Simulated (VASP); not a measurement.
# Y (Fd-3m) in VASP: further runs

Y is run at these levels: PBE; tasks: density of states, electric field gradients.

Everything below comes from runs of VASP 6.6.1. Logs are shortened: lines on timing, memory, paths and dates and some standing lists are left out, and cuts for length are marked.

## (1) The cell of the first run

It takes space group Fd-3m (No. 227, cubic). Conventional cell: a = 7.038 Å, b = 7.038 Å, c = 7.038 Å, α = 90.00°, β = 90.00°, γ = 90.00°. Within 4.0 Å of Y (site symmetry -43m) lie 4 Y at 3.05 Å.

## (2) Density of states, PBE

POSCAR

```
Y
1.0
    0.0000000000      3.5189688100      3.5189688100
    3.5189688100      0.0000000000      3.5189688100
    3.5189688100      3.5189688100      0.0000000000
Y
2
Direct
    0.0000000000      0.0000000000      0.0000000000
    0.2500000000      0.2500000000      0.2500000000
```

INCAR.step1

```
  ALGO = Normal
  EDIFF = 1E-6
  ENCUT = 520
  GGA = PE
  ISIF = 2
  ISMEAR = -1
  LASPH = True
  LCHARG = True
  LMAXMIX = 4
  LREAL = False
  LWAVE = False
  NBANDS = 18
  NELM = 100
  PREC = Accurate
  SIGMA = 0.05
```

KPOINTS.step1

```
k-points
0
Gamma
  9 9 9
```

INCAR.step2

```
  ALGO = Normal
  EDIFF = 1E-6
  ENCUT = 520
  GGA = PE
  ICHARG = 11
  ISIF = 2
  ISMEAR = -5
  LASPH = True
  LCHARG = False
  LMAXMIX = 4
  LORBIT = 11
  LREAL = False
  LWAVE = False
  NEDOS = 2001
  NELM = 100
  PREC = Accurate
  SIGMA = 0.05
```

KPOINTS.step2

```
k-points
0
Gamma
  14 14 14
```

Potentials or basis: VASP PAW PBE potentials, release 64 (Y_sv).

Started as:

```console
> cat potpaw_PBE.64/Y_sv/POTCAR > POTCAR
> cp INCAR.step1 INCAR
> cp KPOINTS.step1 KPOINTS
> mpirun -np 1 vasp_std > vasp.out
> cp INCAR.step2 INCAR
> cp KPOINTS.step2 KPOINTS
> mpirun -np 1 vasp_std > vasp.out
```

OUTCAR:

```text
EDIFF = 1E-6
   ENCUT = 520
   GGA = PE
   ICHARG = 11
   ISIF = 2
   ISMEAR = -5
   LASPH = True
   LORBIT = 11
   LREAL = False
   NELM = 100
   PREC = Accurate

 ion  position               nearest neighbor table
   1  0.000  0.000  0.000-   2 3.05   2 3.05   2 3.05   2 3.05
   2  0.250  0.250  0.250-   1 3.05   1 3.05   1 3.05   1 3.05

  LATTYP: Found a face centered cubic cell.
 ALAT       =     7.0379376200

  Lattice vectors:

 A1 = (   0.0000000000,   3.5189688100,   3.5189688100)
 A2 = (   3.5189688100,   0.0000000000,   3.5189688100)
 A3 = (   3.5189688100,   3.5189688100,   0.0000000000)

Analysis of symmetry for initial positions (statically):
=====================================================================
 Subroutine PRICEL returns:
 Original cell was already a primitive cell.

 Routine SETGRP: Setting up the symmetry group for a
 face centered cubic supercell.

 Subroutine GETGRP returns: Found 48 space group operations
 (whereof 24 operations were pure point group operations)
 out of a pool of 48 trial point group operations.

The static configuration has the point symmetry T_d .
 The point group associated with its full space group is O_h .

Analysis of symmetry for dynamics (positions and initial velocities):
=====================================================================
 Subroutine PRICEL returns:
 Original cell was already a primitive cell.

 Routine SETGRP: Setting up the symmetry group for a
 face centered cubic supercell.

 Subroutine GETGRP returns: Found 48 space group operations
 (whereof 24 operations were pure point group operations)
 out of a pool of 48 trial point group operations.

The dynamic configuration has the point symmetry T_d .
 The point group associated with its full space group is O_h .

 Subroutine INISYM returns: Found 48 space group operations
 (whereof 24 operations are pure point group operations),
 and found     1 'primitive' translations

----------------------------------------------------------------------------------------

                                     Primitive cell

  volume of cell :      87.1518

  direct lattice vectors                    reciprocal lattice vectors
     0.000000000  3.518968810  3.518968810    -0.142087079  0.142087079  0.142087079
     3.518968810  0.000000000  3.518968810     0.142087079 -0.142087079  0.142087079
     3.518968810  3.518968810  0.000000000     0.142087079  0.142087079 -0.142087079

  length of vectors
     4.976573417  4.976573417  4.976573417     0.246102040  0.246102040  0.246102040

  position of ions in fractional coordinates (direct lattice)
     0.000000000  0.000000000  0.000000000
     0.250000000  0.250000000  0.250000000

  ion indices of the primitive-cell ions
   primitive index   ion index
                 1           1
                 2           2

----------------------------------------------------------------------------------------

 KPOINTS: k-points

Automatic generation of k-mesh.
 Grid dimensions read from file:
 generate k-points for:   14   14   14

 Generating k-lattice:

  Cartesian coordinates                     Fractional coordinates (reciprocal lattice)
    -0.010149077  0.010149077  0.010149077     0.071428571  0.000000000  0.000000000
     0.010149077 -0.010149077  0.010149077     0.000000000  0.071428571  0.000000000
     0.010149077  0.010149077 -0.010149077     0.000000000  0.000000000  0.071428571

  Length of vectors
     0.017578717  0.017578717  0.017578717

  Shift w.r.t. Gamma in fractional coordinates (k-lattice)
     0.000000000  0.000000000  0.000000000

 TETIRR: Found    389 inequivalent tetrahedra from    16464

 Subroutine IBZKPT returns following result:
 ===========================================

 Found    104 irreducible k-points:

 Following reciprocal coordinates:
            Coordinates               Weight
  0.000000  0.000000  0.000000      1.000000
  0.071429  0.000000  0.000000      8.000000
  0.142857  0.000000  0.000000      8.000000
  0.214286  0.000000  0.000000      8.000000
  0.285714  0.000000  0.000000      8.000000
  0.357143  0.000000  0.000000      8.000000
[... 16 lines left out ...]
  0.214286  0.142857  0.000000     24.000000
  0.285714  0.142857  0.000000     24.000000
 [... further k-points ...]
   k-points           NKPTS =    104   k-points in BZ     NKDIM =    104   number of bands    NBANDS=     15
   number of dos      NEDOS =   2001   number of ions     NIONS =      2
   total plane-waves  NPLWV =  64000
   dimension x,y,z NGX =    40 NGY =   40 NGZ =   40
   dimension x,y,z NGXF=    80 NGYF=   80 NGZF=   80
   ions per type =               2
   NGX,Y,Z   is equivalent  to a cutoff of  13.36, 13.36, 13.36 a.u.
   NGXF,Y,Z  is equivalent  to a cutoff of  26.72, 26.72, 26.72 a.u.
 SYSTEM =  unknown system
   PREC   = accura    normal or accurate (medium, high low for compatibility)
   ISTART =      0    job   : 0-new  1-cont  2-samecut
   ICHARG =     11    charge: 1-file 2-atom 10-const
   ISPIN  =      1    spin polarized calculation?
   LNONCOLLINEAR =      F non collinear calculations
   LSORBIT =      F    spin-orbit coupling
   LASPH  =      T    aspherical Exc in radial PAW
   ENCUT  =  520.0 eV  38.22 Ry    6.18 a.u.   9.25  9.25  9.25*2*pi/ulx,y,z
   NELM   =    100;   NELMIN=  2; NELMDL=  0     # of ELM steps
   EDIFF  = 0.1E-05   stopping-criterion for ELM
   LREAL  =      F    real-space projection
   EDIFFG = 0.1E-04   stopping-criterion for IOM
   NSW    =      0    number of steps for IOM
   IBRION =     -1    ionic relax: 0-MD 1-quasi-New 2-CG
   NFREE  =      0    steps in history (QN), initial steepest desc. (CG)
   ISIF   =      2    stress and relaxation
   ISYM   =      2    0-nonsym 1-usesym 2-fastsym
   POTIM  = 0.5000    time-step for ionic-motion
   TEBEG  =    0.0;   TEEND  =   0.0 temperature during run
   PSTRESS=    0.0 pullay stress
   NELECT =      22.0000    total number of electrons
   NUPDOWN=      -1.0000    fix difference up-down
   EMIN   =  10.00;   EMAX   =-10.00  energy-range for DOS
   EFERMI =   0.00;   METHOD = LEGACY
   ISMEAR =    -5;   SIGMA  =   0.05  broadening in eV -4-tet -1-fermi 0-gaus
   EFERMI_NEDOS =   21; number of points for ismear=-14 and -15
   IALGO  =     38    algorithm
   IMIX   =      4    mixing-type and parameters
     AMIX     =   0.40;   BMIX     =  1.00
     AMIX_MAG =   1.60;   BMIX_MAG =  1.00
  volume/ion in A,a.u.               =      43.58       294.06
  Fermi-wavevector in a.u.,A,eV,Ry     =   1.034642  1.955191 14.564834  1.070485
  Thomas-Fermi vector in A             =   2.168948
   LORBIT       =     11    0 simple, 1 ext, 2 COOP (PROOUT), +10 PAW based schemes
   GGA     = PE    functional components
   LHFCALC =     F    Hartree Fock is set to
   AEXX    =    0.0000 exact exchange contribution
   IVDW    =     0    specifies the selected vdW correction
   LEPSILON=     F    determine dielectric tensor
   LRPA    =     F    only Hartree local field effects (RPA)
 non-spin polarized calculation
 Fermi weights with tetrahedron method with Bloechl corrections
  energy-cutoff  :      520.00
  volume of cell :       87.15
 maximum number of plane-waves:      2397
 NGX is ok and might be reduce to    40

 number of electron      22.0000002 magnetization

 Free energy of the ion-electron system (eV)
  ---------------------------------------------------
  ext. energy  EPLUGINS =         0.00000000
  ---------------------------------------------------
  free energy    TOTEN  =        -8.90336628 eV

  energy without entropy =       -8.90336628  energy(sigma->0) =       -8.90336628

 E-fermi :   1.3716     XC(G=0):  -8.1880

 val. band max:        1.3899618359   @ k =   0.3571   0.1429   0.0714
 cond. band min:       1.3388066542   @ k =  -0.3571   0.2857   0.0000
 fundamental gap:     -0.0511551818
 Fermi energy:         1.3716004760

 k-point     1 :       0.0000    0.0000    0.0000
  band No.  band energies     occupation
      1     -41.9514      2.00000
      2     -41.6741      2.00000
      3     -22.1438      2.00000
      4     -22.1438      2.00000
      5     -22.1438      2.00000
      6     -21.5451      2.00000
      7     -21.5451      2.00000
      8     -21.5451      2.00000
      9      -2.2822      2.00000
     10       1.3268      2.00000
     11       1.3268      2.00000
     12       1.8162      0.00000
     13       1.8162      0.00000
     14       1.8162      0.00000
     15       3.3609      0.00000

 k-point     2 :       0.0714    0.0000    0.0000
  band No.  band energies     occupation
      1     -41.9488      2.00000
      2     -41.6767      2.00000
      3     -22.1475      2.00000
      4     -22.1475      2.00000
      5     -22.1435      2.00000
      6     -21.5459      2.00000
      7     -21.5412      2.00000
      8     -21.5412      2.00000
      9      -2.2223      2.00000
     10       1.2817      2.00000
     11       1.2817      2.00006
     12       1.8072      0.00000
     13       1.8928      0.00000
     14       1.8928      0.00000
     15       3.2312      0.00000
[... 365 lines left out ...]
      3     -22.1889      2.00000
      4     -22.1886      2.00000
      5     -22.1026      2.00000
      6     -21.5917      2.00000
      7     -21.4979      2.00000
      8     -21.4978      2.00000
      9      -1.7541      2.00000
     10       0.8147      2.00000
     11       1.5499     -0.10592
     12       1.8849      0.00000
     13       1.9607      0.00000
     14       2.2765      0.00000
     15       2.4310      0.00000

 k-point    24 :       0.2857    0.1429    0.0000
  band No.  band energies     occupation
      1     -41.9163      2.00000
      2     -41.7101      2.00000
      3     -22.2064      2.00000
      4     -22.2035      2.00000
      5     -22.0913      2.00000
      6     -21.6043      2.00000
      7     -21.4820      2.00000
      8     -21.4804      2.00000
      9      -1.4454      2.00000
     10       0.7582      2.00000
     11       1.5647     -0.16613
     12       1.7907      0.00000
     13       2.0049      0.00000
     14       2.0938      0.00000
     15       2.4581      0.00000

 [... further k-points ...]
[... 5 lines left out ...]
  --------------------------------------------------------------------------------------
  -------------------------------------------------------------------------------------
  Total       -0.1669079     -0.1669079     -0.1669079      0.0000000      0.0000000      0.0000000
  in kB       -3.0683938     -3.0683938     -3.0683938      0.0000000      0.0000000      0.0000000
  external PRESSURE =      -3.0683938 kB  Pullay stress =       0.0000000 kB

 VOLUME and BASIS-vectors are now :
 -----------------------------------------------------------------------------
  energy-cutoff  :      520.00
  volume of cell :       87.15
      direct lattice vectors                 reciprocal lattice vectors
     0.000000000  3.518968810  3.518968810    -0.142087079  0.142087079  0.142087079
     3.518968810  0.000000000  3.518968810     0.142087079 -0.142087079  0.142087079
     3.518968810  3.518968810  0.000000000     0.142087079  0.142087079 -0.142087079

 POSITION                                       TOTAL-FORCE (eV/Angst)
 -----------------------------------------------------------------------------------
      0.00000      0.00000      0.00000         0.000000      0.000000      0.000000
      1.75948      1.75948      1.75948        -0.000000     -0.000000     -0.000000
 -----------------------------------------------------------------------------------
    total drift:                               -0.000000      0.000000      0.000000

  FREE ENERGIE OF THE ION-ELECTRON SYSTEM (eV)
  ---------------------------------------------------
  free  energy   TOTEN  =        -8.9033662799 eV

  energy  without entropy=       -8.9033662799  energy(sigma->0) =       -8.90336628

 total charge

# of ion       s       p       d       f       tot
--------------------------------------------------
    1        2.317   6.041   1.105   0.010   9.473
    2        2.317   6.041   1.105   0.010   9.473
--------------------------------------------------
tot          4.633  12.083   2.209   0.021  18.946
```

Wall time 65 s (1 thread of Intel Xeon 6975P-C (Granite Rapids), shared host); peak memory 0.32 GiB.

What came out:

| Property | Result |
| --- | --- |
| Valence electrons inside the program's atomic spheres | Y 9.47 |

Levels at points of the mesh, in eV from the Fermi level:
```
           k point  band 9  band 10  band 11  band 12  band 13  band 14
(0.00, 0.00, 0.00)   -3.65    -0.04    -0.04     0.44     0.44     0.44
(0.50, 0.00, 0.00)   -1.74    -0.64    -0.05    -0.05     0.49     0.49
(0.50, 0.50, 0.00)   -0.97    -0.97    -0.16    -0.16     0.59     0.59
```

Caveat: tetrahedron occupations give inexact forces and stress in metals.

(Continued in part 2 of 2.)
